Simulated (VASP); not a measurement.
# AlSi2N (P4mm) in VASP: single point with PBE

Aim: the single point of AlSi2N with PBE.

Program: VASP 6.6.1. These are calculated values, not measurements. Logs are shortened: lines on timing, memory, paths and dates and some standing lists are left out, and cuts for length are marked.

### Step 1. The cell of the first run

It takes space group P4mm (No. 99, tetragonal). Conventional cell: a = 2.667 Å, b = 2.667 Å, c = 8.863 Å, α = 90.00°, β = 90.00°, γ = 90.00°. Al (site symmetry 4mm) has 4 N at 1.89 Å within 2.5 Å. Si (site symmetry 4mm) has 8 Si at 2.67 to 2.74 Å and 1 Al at 3.38 Å within 3.5 Å. Si (site symmetry 4mm) has 8 Si at 2.67 to 2.74 Å and 1 N at 3.46 Å within 3.5 Å. Within 2.5 Å of N (site symmetry 4mm) lie 4 Al at 1.89 Å.

The cell was generated, and may not be a known phase.

### Step 2. Single point, PBE

Input file INCAR:

```
  PREC = Accurate
  ENCUT = 600
  EDIFF = 1E-6
  ISMEAR = 0
  SIGMA = 0.2
  LREAL = F
  LASPH = T
  NELM = 120
  ALGO = Normal
  ISIF = 2
  LWAVE = F
  LCHARG = F
  GGA = PE
  NBANDS = 16
  GGA_COMPAT = F
```

Input file KPOINTS:

```
Automatic mesh
0
Gamma
  7 7 3
```

Input file POSCAR:

```
AlSi2N
1.0
    2.6671342505      0.0000000000      0.0000000000
    0.0000000000      2.6671342505      0.0000000000
    0.0000000000      0.0000000000      8.8631735119
Al Si N
1 2 1
Direct
    0.0000000000      0.0000000000      0.1291900984
    0.0000000000      0.0000000000      0.5109544722
    0.5000000000      0.5000000000      0.7349304721
    0.5000000000      0.5000000000      0.1249249573
```

Potentials or basis: VASP PAW PBE potentials, release 64 (Al, Si, N).

Launch:

```console
$ cat potpaw_PBE.64/Al/POTCAR potpaw_PBE.64/Si/POTCAR potpaw_PBE.64/N/POTCAR > POTCAR
$ mpirun -np 1 vasp_std > vasp.out
```

OUTCAR:

```text
PREC = Accurate
   ENCUT = 600
   EDIFF = 1E-6
   ISMEAR = 0
   LREAL = F
   LASPH = T
   NELM = 120
   ISIF = 2
   GGA = PE

 ion  position               nearest neighbor table
   1  0.000  0.000  0.129-   4 1.89   4 1.89   4 1.89   4 1.89
   2  0.000  0.000  0.511-   3 2.74   3 2.74   3 2.74   3 2.74
   3  0.500  0.500  0.735-   2 2.74   2 2.74   2 2.74   2 2.74
   4  0.500  0.500  0.125-   1 1.89   1 1.89   1 1.89   1 1.89

  LATTYP: Found a simple tetragonal cell.
 ALAT       =     2.6671342505
 C/A-ratio  =     3.3231073802

  Lattice vectors:

 A1 = (   2.6671342505,   0.0000000000,   0.0000000000)
 A2 = (   0.0000000000,   2.6671342505,   0.0000000000)
 A3 = (   0.0000000000,   0.0000000000,   8.8631735119)

Analysis of symmetry for initial positions (statically):
=====================================================================
 Subroutine PRICEL returns:
 Original cell was already a primitive cell.

 Routine SETGRP: Setting up the symmetry group for a
 simple tetragonal supercell.

 Subroutine GETGRP returns: Found  8 space group operations
 (whereof  8 operations were pure point group operations)
 out of a pool of 16 trial point group operations.

The static configuration has the point symmetry C_4v.

Analysis of symmetry for dynamics (positions and initial velocities):
=====================================================================
 Subroutine PRICEL returns:
 Original cell was already a primitive cell.

 Routine SETGRP: Setting up the symmetry group for a
 simple tetragonal supercell.

 Subroutine GETGRP returns: Found  8 space group operations
 (whereof  8 operations were pure point group operations)
 out of a pool of 16 trial point group operations.

The dynamic configuration has the point symmetry C_4v.

 Subroutine INISYM returns: Found  8 space group operations
 (whereof  8 operations are pure point group operations),
 and found     1 'primitive' translations

----------------------------------------------------------------------------------------

                                     Primitive cell

  volume of cell :      63.0491

  direct lattice vectors                    reciprocal lattice vectors
     2.667134251  0.000000000  0.000000000     0.374934258  0.000000000  0.000000000
     0.000000000  2.667134251  0.000000000     0.000000000  0.374934258  0.000000000
     0.000000000  0.000000000  8.863173512     0.000000000  0.000000000  0.112826405

[... 83 lines left out ...]
   LREAL  =      F    real-space projection
   EDIFFG = 0.1E-04   stopping-criterion for IOM
   NSW    =      0    number of steps for IOM
   IBRION =     -1    ionic relax: 0-MD 1-quasi-New 2-CG
   NFREE  =      0    steps in history (QN), initial steepest desc. (CG)
   ISIF   =      2    stress and relaxation
   ISYM   =      2    0-nonsym 1-usesym 2-fastsym
   POTIM  = 0.5000    time-step for ionic-motion
   TEBEG  =    0.0;   TEEND  =   0.0 temperature during run
   PSTRESS=    0.0 pullay stress
   NELECT =      16.0000    total number of electrons
   NUPDOWN=      -1.0000    fix difference up-down
   EMIN   =  10.00;   EMAX   =-10.00  energy-range for DOS
   EFERMI =   0.00;   METHOD = LEGACY
   ISMEAR =     0;   SIGMA  =   0.20  broadening in eV -4-tet -1-fermi 0-gaus
   EFERMI_NEDOS =   21; number of points for ismear=-14 and -15
   IALGO  =     38    algorithm
   IMIX   =      4    mixing-type and parameters
     AMIX     =   0.40;   BMIX     =  1.00
     AMIX_MAG =   1.60;   BMIX_MAG =  1.00
  volume/ion in A,a.u.               =      15.76       106.37
  Fermi-wavevector in a.u.,A,eV,Ry     =   1.036466  1.958637 14.616225  1.074262
  Thomas-Fermi vector in A             =   2.170858
   LORBIT       =      0    0 simple, 1 ext, 2 COOP (PROOUT), +10 PAW based schemes
   GGA     = PE    functional components
   LHFCALC =     F    Hartree Fock is set to
   AEXX    =    0.0000 exact exchange contribution
   IVDW    =     0    specifies the selected vdW correction
   LEPSILON=     F    determine dielectric tensor
   LRPA    =     F    only Hartree local field effects (RPA)
 non-spin polarized calculation
 Gauss-broadening in eV      SIGMA  =   0.20
  energy-cutoff  :      600.00
  volume of cell :       63.05
 maximum number of plane-waves:      2155
 NGX is ok and might be reduce to    24
   NGX = 11   NGY = 11   NGZ = 35

 number of electron      16.0000000 magnetization

 Free energy of the ion-electron system (eV)
  ---------------------------------------------------
  ext. energy  EPLUGINS =         0.00000000
  ---------------------------------------------------
  free energy    TOTEN  =       -23.05322595 eV

  energy without entropy =      -23.04104995  energy(sigma->0) =      -23.04713795

 E-fermi :   6.3018     XC(G=0):  -9.8662

 val. band max:        6.0970964995   @ k =   0.2857   0.2857   0.3333
 cond. band min:       6.3236291268   @ k =   0.4286   0.0000   0.0000
 fundamental gap:      0.2265326274
 Fermi energy:         6.3018237554

 k-point     1 :       0.0000    0.0000    0.0000
  band No.  band energies     occupation
      1      -9.7065      2.00000
      2      -6.8979      2.00000
      3      -2.6867      2.00000
      4       2.0067      2.00000
      5       2.4617      2.00000
      6       5.2537      2.00000
[... 357 lines left out ...]
      3       0.6308      2.00000
      4       0.6816      2.00000
      5       2.6298      2.00000
      6       3.3821      2.00000
[... 8 lines left out ...]
     15      12.5044      0.00000
     16      12.8410      0.00000

------------------------ aborting loop because EDIFF is reached ----------------------------------------

  FORCE on cell =-STRESS in cart. coord.  units (eV):
  Direction    XX          YY          ZZ          XY          YZ          ZX
  --------------------------------------------------------------------------------------
  -------------------------------------------------------------------------------------
  Total       -0.0334075     -0.0334075      0.1071398      0.0000000      0.0000000      0.0000000
  in kB       -0.8489364     -0.8489364      2.7225913      0.0000000      0.0000000      0.0000000
  external PRESSURE =       0.3415728 kB  Pullay stress =       0.0000000 kB

 VOLUME and BASIS-vectors are now :
 -----------------------------------------------------------------------------
  energy-cutoff  :      600.00
  volume of cell :       63.05
      direct lattice vectors                 reciprocal lattice vectors
     2.667134251  0.000000000  0.000000000     0.374934258  0.000000000  0.000000000
     0.000000000  2.667134251  0.000000000     0.000000000  0.374934258  0.000000000
     0.000000000  0.000000000  8.863173512     0.000000000  0.000000000  0.112826405

 POSITION                                       TOTAL-FORCE (eV/Angst)
 -----------------------------------------------------------------------------------
      0.00000      0.00000      1.14503         0.000000      0.000000     -0.048582
      0.00000      0.00000      4.52868         0.000000      0.000000     -0.053523
      1.33357      1.33357      6.51382         0.000000      0.000000      0.034451
      1.33357      1.33357      1.10723        -0.000000     -0.000000      0.067653
 -----------------------------------------------------------------------------------
    total drift:                                0.000000     -0.000000     -0.000552

  FREE ENERGIE OF THE ION-ELECTRON SYSTEM (eV)
  ---------------------------------------------------
  free  energy   TOTEN  =       -23.0532259501 eV

  energy  without entropy=      -23.0410499524  energy(sigma->0) =      -23.04713795
```

OSZICAR:

```text
N       E                     dE             d eps       ncg     rms          rms(c)
DAV:   1     0.450064716549E+02    0.45006E+02   -0.69411E+03   640   0.938E+02
DAV:   2    -0.224288428104E+02   -0.67435E+02   -0.60271E+02   864   0.163E+02
DAV:   3    -0.269123723669E+02   -0.44835E+01   -0.44596E+01   856   0.428E+01
DAV:   4    -0.269546965051E+02   -0.42324E-01   -0.42320E-01   864   0.480E+00
DAV:   5    -0.269552810025E+02   -0.58450E-03   -0.58449E-03   872   0.558E-01    0.102E+01
DAV:   6    -0.231982513132E+02    0.37570E+01   -0.93842E+00   840   0.202E+01    0.382E+00
DAV:   7    -0.231371385701E+02    0.61113E-01   -0.94764E-01   904   0.467E+00    0.256E+00
DAV:   8    -0.230635614946E+02    0.73577E-01   -0.23827E-01   904   0.288E+00    0.590E-01
DAV:   9    -0.230522159512E+02    0.11346E-01   -0.36627E-02   936   0.134E+00    0.277E-01
DAV:  10    -0.230530547599E+02   -0.83881E-03   -0.56844E-03   752   0.459E-01    0.129E-01
DAV:  11    -0.230532445353E+02   -0.18978E-03   -0.81351E-04   848   0.190E-01    0.317E-02
DAV:  12    -0.230532219397E+02    0.22596E-04   -0.12506E-04   928   0.768E-02    0.136E-02
DAV:  13    -0.230532252614E+02   -0.33218E-05   -0.23552E-05   840   0.347E-02    0.366E-03
DAV:  14    -0.230532259501E+02   -0.68863E-06   -0.18981E-06   808   0.886E-03
   1 F= -.23053226E+02 E0= -.23047138E+02  d E =-.121760E-01
```

Run time: 37 s. Hardware: 1 thread of Intel Xeon 8259CL, shared host; peak memory 0.2 GiB.

What came out:

```yaml
Free_energy: -23.0532 eV
Pressure: 0.0 GPa
Largest_force: 0.068 eV/Å
Band_gap_on_the_k_mesh: zero (bands 8 and 9 overlap by 3.78 eV)
```

Forces in eV/Å, atoms in the order of the input:
```
Al   0.000  0.000 -0.049
Si   0.000  0.000 -0.054
Si   0.000  0.000  0.034
N    0.000  0.000  0.068
```

The gap in the log of VASP goes by the Fermi energy; the results here count the filled bands.